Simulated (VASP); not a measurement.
# BP (R3m) in VASP: notebook

The runs below take BP through single point, relaxation of the atoms, with LDA.

Program: VASP 6.6.1. These are calculated values, not measurements. Logs are shortened: lines on timing, memory, paths and dates and some standing lists are left out, and cuts for length are marked.

## 1. The cell of the first run

The structure is trigonal, space group R3m (No. 160). Conventional cell: a = 3.168 Å, b = 3.168 Å, c = 7.817 Å, α = 90.00°, β = 90.00°, γ = 120.00°. B (site symmetry 3m) has 4 P at 1.94 to 1.95 Å within 2.6 Å. P (site symmetry 3m) has 4 B at 1.94 to 1.95 Å within 2.6 Å.

## 2. Single point, LDA (equal xy, yz and zx engineering shears of +0.5 %)

File INCAR:

```
PREC     = Accurate       # precision mode
ENCUT    = 500            # plane-wave cutoff, eV
EDIFF    = 1E-6           # SCF threshold, eV
ISMEAR   = 0              # smearing method
SIGMA    = 0.01           # smearing width, eV
LREAL    = F              # projectors in reciprocal space
LASPH    = T              # aspherical terms in the spheres
NELM     = 120            # most SCF steps
ALGO     = Normal         # electronic algorithm
ISIF     = 2              # what is computed and relaxed
LWAVE    = F              # write WAVECAR
LCHARG   = F              # write CHGCAR
GGA      = CA             # functional
NBANDS   = 11             # bands
GGA_COMPAT= F
```

File KPOINTS:

```
regular mesh
0
Gamma
  8 8 8
```

File POSCAR:

```
BP
1.0
    0.0112269157      2.2509965902      2.2509965902
    2.2509965902      0.0112269157      2.2509965902
    2.2509965902      2.2509965902      0.0112269157
B P
1 1
Direct
   -0.0002237595     -0.0002237595     -0.0002237595
    0.7502237595      0.7502237595      0.7502237595
```

Potentials or basis: VASP PAW LDA potentials, release 64 (B, P).

Run with:

```console
> cat potpaw_LDA.64/B/POTCAR potpaw_LDA.64/P/POTCAR > POTCAR
> mpirun -np 1 vasp_std > vasp.out
```

OUTCAR:

```text
PREC = Accurate
   ENCUT = 500
   EDIFF = 1E-6
   ISMEAR = 0
   LREAL = F
   LASPH = T
   NELM = 120
   ISIF = 2
   GGA = CA

 ion  position               nearest neighbor table
   1  1.000  1.000  1.000-   2 1.94   2 1.94   2 1.94   2 1.95
   2  0.750  0.750  0.750-   1 1.94   1 1.94   1 1.94   1 1.95

  LATTYP: Found a trigonal (rhomboedric) cell.
 ALAT       =     3.1834097037
 COS(alpha) =     0.5049812504

  Lattice vectors:

 A1 = (   0.0112269157,   2.2509965902,   2.2509965902)
 A2 = (   2.2509965902,   0.0112269157,   2.2509965902)
 A3 = (   2.2509965902,   2.2509965902,   0.0112269157)

Analysis of symmetry for initial positions (statically):
=====================================================================
 Subroutine PRICEL returns:
 Original cell was already a primitive cell.

 Routine SETGRP: Setting up the symmetry group for a
 trigonal (rhombohedral) supercell.

 Subroutine GETGRP returns: Found  6 space group operations
 (whereof  6 operations were pure point group operations)
 out of a pool of 12 trial point group operations.

The static configuration has the point symmetry C_3v.

Analysis of symmetry for dynamics (positions and initial velocities):
=====================================================================
 Subroutine PRICEL returns:
 Original cell was already a primitive cell.

 Routine SETGRP: Setting up the symmetry group for a
 trigonal (rhombohedral) supercell.

 Subroutine GETGRP returns: Found  6 space group operations
 (whereof  6 operations were pure point group operations)
 out of a pool of 12 trial point group operations.

The dynamic configuration has the point symmetry C_3v.

 Subroutine INISYM returns: Found  6 space group operations
 (whereof  6 operations are pure point group operations),
 and found     1 'primitive' translations

----------------------------------------------------------------------------------------

                                     Primitive cell

  volume of cell :      22.6409

  direct lattice vectors                    reciprocal lattice vectors
     0.011226916  2.250996590  2.250996590    -0.223792556  0.222681923  0.222681923
     2.250996590  0.011226916  2.250996590     0.222681923 -0.223792556  0.222681923
     2.250996590  2.250996590  0.011226916     0.222681923  0.222681923 -0.223792556

  length of vectors
     3.183409704  3.183409704  3.183409704     0.386338694  0.386338694  0.386338694

  position of ions in fractional coordinates (direct lattice)
     0.999776240  0.999776240  0.999776240
     0.750223760  0.750223760  0.750223760

  ion indices of the primitive-cell ions
   primitive index   ion index
                 1           1
                 2           2

----------------------------------------------------------------------------------------

 KPOINTS: regular mesh

Automatic generation of k-mesh.
 Grid dimensions read from file:
 generate k-points for:    8    8    8

 Generating k-lattice:

  Cartesian coordinates                     Fractional coordinates (reciprocal lattice)
    -0.027974070  0.027835240  0.027835240     0.125000000 -0.000000000 -0.000000000
     0.027835240 -0.027974070  0.027835240    -0.000000000  0.125000000 -0.000000000
     0.027835240  0.027835240 -0.027974070    -0.000000000 -0.000000000  0.125000000

  Length of vectors
     0.048292337  0.048292337  0.048292337

  Shift w.r.t. Gamma in fractional coordinates (k-lattice)
     0.000000000  0.000000000  0.000000000

 Subroutine IBZKPT returns following result:
 ===========================================

 Found     65 irreducible k-points:

 Following reciprocal coordinates:
            Coordinates               Weight
  0.000000  0.000000  0.000000      1.000000
  0.125000  0.000000 -0.000000      6.000000
  0.250000  0.000000 -0.000000      6.000000
  0.375000  0.000000  0.000000      6.000000
  0.500000  0.000000 -0.000000      3.000000
  0.125000  0.125000 -0.000000      6.000000
[... 16 lines left out ...]
  0.250000  0.125000  0.125000      6.000000
  0.375000  0.125000  0.125000      6.000000
 [... further k-points ...]
   k-points           NKPTS =     65   k-points in BZ     NKDIM =     65   number of bands    NBANDS=     11
   number of dos      NEDOS =    301   number of ions     NIONS =      2
   total plane-waves  NPLWV =  13824
   dimension x,y,z NGX =    24 NGY =   24 NGZ =   24
   dimension x,y,z NGXF=    48 NGYF=   48 NGZF=   48
   ions per type =               1   1
   NGX,Y,Z   is equivalent  to a cutoff of  12.53, 12.53, 12.53 a.u.
   NGXF,Y,Z  is equivalent  to a cutoff of  25.07, 25.07, 25.07 a.u.
 SYSTEM =  unknown system
   PREC   = accura    normal or accurate (medium, high low for compatibility)
   ISTART =      0    job   : 0-new  1-cont  2-samecut
   ICHARG =      2    charge: 1-file 2-atom 10-const
   ISPIN  =      1    spin polarized calculation?
   LNONCOLLINEAR =      F non collinear calculations
   LSORBIT =      F    spin-orbit coupling
   LASPH  =      T    aspherical Exc in radial PAW
   ENCUT  =  500.0 eV  36.75 Ry    6.06 a.u.   5.80  5.80  5.80*2*pi/ulx,y,z
   NELM   =    120;   NELMIN=  2; NELMDL= -5     # of ELM steps
   EDIFF  = 0.1E-05   stopping-criterion for ELM
   LREAL  =      F    real-space projection
   EDIFFG = 0.1E-04   stopping-criterion for IOM
   NSW    =      0    number of steps for IOM
   IBRION =     -1    ionic relax: 0-MD 1-quasi-New 2-CG
   NFREE  =      0    steps in history (QN), initial steepest desc. (CG)
   ISIF   =      2    stress and relaxation
   ISYM   =      2    0-nonsym 1-usesym 2-fastsym
   POTIM  = 0.5000    time-step for ionic-motion
   TEBEG  =    0.0;   TEEND  =   0.0 temperature during run
   PSTRESS=    0.0 pullay stress
   NELECT =       8.0000    total number of electrons
   NUPDOWN=      -1.0000    fix difference up-down
   EMIN   =  10.00;   EMAX   =-10.00  energy-range for DOS
   EFERMI =   0.00;   METHOD = LEGACY
   ISMEAR =     0;   SIGMA  =   0.01  broadening in eV -4-tet -1-fermi 0-gaus
   EFERMI_NEDOS =   21; number of points for ismear=-14 and -15
   IALGO  =     38    algorithm
   IMIX   =      4    mixing-type and parameters
     AMIX     =   0.40;   BMIX     =  1.00
     AMIX_MAG =   1.60;   BMIX_MAG =  1.00
  volume/ion in A,a.u.               =      11.32        76.39
  Fermi-wavevector in a.u.,A,eV,Ry     =   1.157374  2.187120 18.225204  1.339515
  Thomas-Fermi vector in A             =   2.293986
   LORBIT       =      0    0 simple, 1 ext, 2 COOP (PROOUT), +10 PAW based schemes
   GGA     = CA    functional components
   LHFCALC =     F    Hartree Fock is set to
   AEXX    =    0.0000 exact exchange contribution
   IVDW    =     0    specifies the selected vdW correction
   LEPSILON=     F    determine dielectric tensor
   LRPA    =     F    only Hartree local field effects (RPA)
 non-spin polarized calculation
 Gauss-broadening in eV      SIGMA  =   0.01
  energy-cutoff  :      500.00
  volume of cell :       22.64
 maximum number of plane-waves:       588
   NGX = 11   NGY = 11   NGZ = 11

 number of electron       8.0000001 magnetization

 Free energy of the ion-electron system (eV)
  ---------------------------------------------------
  ext. energy  EPLUGINS =         0.00000000
  ---------------------------------------------------
  free energy    TOTEN  =       -14.39606893 eV

  energy without entropy =      -14.39606893  energy(sigma->0) =      -14.39606893

 E-fermi :   7.9165     XC(G=0): -11.2178

 val. band max:        7.8093941063   @ k =   0.0000   0.0000   0.0000
 cond. band min:       8.9685192703   @ k =   0.3750   0.3750   0.0000
 fundamental gap:      1.1591251640
 Fermi energy:         7.9165213907

 k-point     1 :       0.0000    0.0000    0.0000
  band No.  band energies     occupation
      1      -7.8844      2.00000
      2       7.7387      2.00000
      3       7.8094      2.00000
      4       7.8094      2.00000
      5      11.1272      0.00000
      6      11.2564      0.00000
      7      11.2564      0.00000
      8      15.6410      0.00000
      9      19.2668      0.00000
     10      20.0603      0.00000
     11      20.0603      0.00000

 k-point     2 :       0.1250    0.0000   -0.0000
  band No.  band energies     occupation
      1      -7.5952      2.00000
      2       5.9362      2.00000
      3       7.3078      2.00000
      4       7.3651      2.00000
      5      11.7261      0.00000
      6      11.8073      0.00000
      7      11.8630      0.00000
      8      16.3555      0.00000
      9      19.0529      0.00000
     10      19.0980      0.00000
     11      20.1266      0.00000

 k-point     3 :       0.2500    0.0000   -0.0000
  band No.  band energies     occupation
      1      -6.7450      2.00000
      2       2.8912      2.00000
      3       6.6099      2.00000
      4       6.6540      2.00000
      5      11.8944      0.00000
      6      12.5377      0.00000
      7      12.6222      0.00000
      8      17.5573      0.00000
      9      18.7451      0.00000
     10      18.8551      0.00000
     11      20.8814      0.00000

 k-point     4 :       0.3750    0.0000    0.0000
  band No.  band energies     occupation
      1      -5.4336      2.00000
      2       0.0911      2.00000
      3       6.1312      2.00000
      4       6.1632      2.00000
      5      11.7780      0.00000
      6      12.5634      0.00000
      7      12.6328      0.00000
      8      17.8844      0.00000
      9      20.4336      0.00000
     10      20.6042      0.00000
     11      21.7380      0.00000
[... 239 lines left out ...]
 k-point    22 :       0.1250    0.1250    0.1250
  band No.  band energies     occupation
      1      -7.5998      2.00000
      2       5.8390      2.00000
      3       7.3827      2.00000
      4       7.3827      2.00000
      5      11.7926      0.00000
      6      11.8465      0.00000
      7      11.8465      0.00000
      8      16.3276      0.00000
      9      19.1118      0.00000
     10      19.1118      0.00000
     11      20.0975      0.00000

 k-point    23 :       0.2500    0.1250    0.1250
  band No.  band energies     occupation
      1      -7.1257      2.00000
      2       4.7076      2.00000
      3       5.4151      2.00000
      4       7.3658      2.00000
      5      12.0095      0.00000
      6      12.3132      0.00000
      7      13.0164      0.00000
      8      16.4006      0.00000
      9      17.6788      0.00000
     10      20.1594      0.00000
     11      21.2842      0.00000

 k-point    24 :       0.3750    0.1250    0.1250
  band No.  band energies     occupation
      1      -6.1116      2.00000
      2       2.0681      2.00000
      3       4.5763      2.00000
      4       6.6375      2.00000
      5      12.3360      0.00000
      6      12.8138      0.00000
      7      13.5327      0.00000
      8      16.8603      0.00000
      9      17.7936      0.00000
     10      21.0534      0.00000
     11      22.6620      0.00000

 [... further k-points ...]

------------------------ aborting loop because EDIFF is reached ----------------------------------------

  FORCE on cell =-STRESS in cart. coord.  units (eV):
  Direction    XX          YY          ZZ          XY          YZ          ZX
  --------------------------------------------------------------------------------------
  -------------------------------------------------------------------------------------
  Total       -0.0161358     -0.0161358     -0.0161358     -0.1371139     -0.1371139     -0.1371139
  in kB       -1.1418470     -1.1418470     -1.1418470     -9.7028408     -9.7028408     -9.7028408
  external PRESSURE =      -1.1418470 kB  Pullay stress =       0.0000000 kB

 VOLUME and BASIS-vectors are now :
 -----------------------------------------------------------------------------
  energy-cutoff  :      500.00
  volume of cell :       22.64
      direct lattice vectors                 reciprocal lattice vectors
     0.011226916  2.250996590  2.250996590    -0.223792556  0.222681923  0.222681923
     2.250996590  0.011226916  2.250996590     0.222681923 -0.223792556  0.222681923
     2.250996590  2.250996590  0.011226916     0.222681923  0.222681923 -0.223792556

 POSITION                                       TOTAL-FORCE (eV/Angst)
 -----------------------------------------------------------------------------------
      4.51221      4.51221      4.51221         0.000438      0.000438      0.000438
      3.38592      3.38592      3.38592        -0.000438     -0.000438     -0.000438
 -----------------------------------------------------------------------------------
    total drift:                                0.000016      0.000016      0.000016

  FREE ENERGIE OF THE ION-ELECTRON SYSTEM (eV)
  ---------------------------------------------------
  free  energy   TOTEN  =       -14.3960689281 eV

  energy  without entropy=      -14.3960689281  energy(sigma->0) =      -14.39606893
```

It took 16 s on 1 thread of Intel Xeon 8259CL, shared host; peak memory 0.13 GiB.

Results:

```yaml
Free_energy: -14.3961 eV
Pressure: -0.1 GPa
Band_gap_on_the_k_mesh: 1.16 eV (least direct gap 3.32 eV)
```

Stress tensor (GPa, compression positive):
```
-0.11 -0.97 -0.97
-0.97 -0.11 -0.97
-0.97 -0.97 -0.11
```

Levels at points of the mesh, in eV from the valence-band top:
```tsv
k point	band 2	band 3	band 4	band 5	band 6	band 7
(0.00, 0.00, 0.00)	-0.07	0.00	0.00	3.32	3.45	3.45
(0.50, 0.00, 0.00)	-9.26	-1.84	-1.81	3.91	4.63	4.70
(0.50, 0.50, 0.00)	-8.67	-4.28	-4.20	1.21	1.51	12.25
(0.50, 0.50, 0.50)	-9.27	-1.75	-1.75	4.05	4.72	4.72
```

Caveat: the cell differs from its parent crystal (equal xy, yz and zx engineering shears of +0.5 %).

## 3. Relaxation of the atoms, LDA (equal xy, yz and zx engineering shears of -0.5 %)

File INCAR:

```
ALGO = Normal
EDIFF = 1E-7
EDIFFG = -0.002
ENCUT = 450
GGA_COMPAT = F
IBRION = 2
ISIF = 2
ISMEAR = 0
LASPH = T
LCHARG = F
LREAL = F
LWAVE = F
NELM = 120
NELMIN = 4
NSW = 50
PREC = Accurate
SIGMA = 0.01
```

File KPOINTS:

```
k-points
0
Gamma
  8 8 8
```

File POSCAR:

```
BP
1.0
   -0.0112269157      2.2397696746      2.2397696746
    2.2397696746     -0.0112269157      2.2397696746
    2.2397696746      2.2397696746     -0.0112269157
B P
1 1
Direct
    0.0000000000      0.0000000000      0.0000000000
    0.7500000000      0.7500000000      0.7500000000
```

Potentials or basis: VASP PAW LDA potentials, release 64 (B, P).

Run with:

```console
> cat potpaw_LDA.64/B/POTCAR potpaw_LDA.64/P/POTCAR > POTCAR
> mpirun -np 1 vasp_std > vasp.out
```

Run time: 16 s. Hardware: 1 thread of Intel Xeon 8259CL, shared host; peak memory 0.13 GiB.

It converged, with:

* Free energy: -14.3958 eV
* Energy gained by relaxing: 0.1 meV/atom
* Ionic steps: 3
* Pressure after relaxing: -0.1 GPa
* Band gap on the k mesh: 1.14 eV (least direct gap 3.34 eV)

Stress tensor (GPa, compression positive):
```
-0.09  0.97  0.97
 0.97 -0.09  0.97
 0.97  0.97 -0.09
```

The path:
```csv
step,energy change (eV),largest force (eV/Å),pressure (GPa)
1,0.0000,0.0723,-0.08
2,0.0000,0.0675,-0.09
3,-0.0001,0.0002,-0.09
```

Final structure:
```
CELL_PARAMETERS angstrom
-0.01123 2.23977 2.23977
2.23977 -0.01123 2.23977
2.23977 2.23977 -0.01123
ATOMIC_POSITIONS crystal
B 0.00023 0.00023 0.00023
P 0.74977 0.74977 0.74977
```

Levels at points of the mesh, in eV from the valence-band top:
```
           k point  band 2  band 3  band 4  band 5  band 6  band 7
(0.00, 0.00, 0.00)   -0.07   -0.07    0.00    3.34    3.34    3.46
(0.50, 0.00, 0.00)   -9.28   -1.83   -1.80    3.96    4.64    4.71
(0.50, 0.50, 0.00)   -8.69   -4.31   -4.22    1.19    1.49   12.22
(0.50, 0.50, 0.50)   -9.27   -1.89   -1.89    3.82    4.61    4.61
```

Caveat: the cell differs from its parent crystal (equal xy, yz and zx engineering shears of -0.5 %).
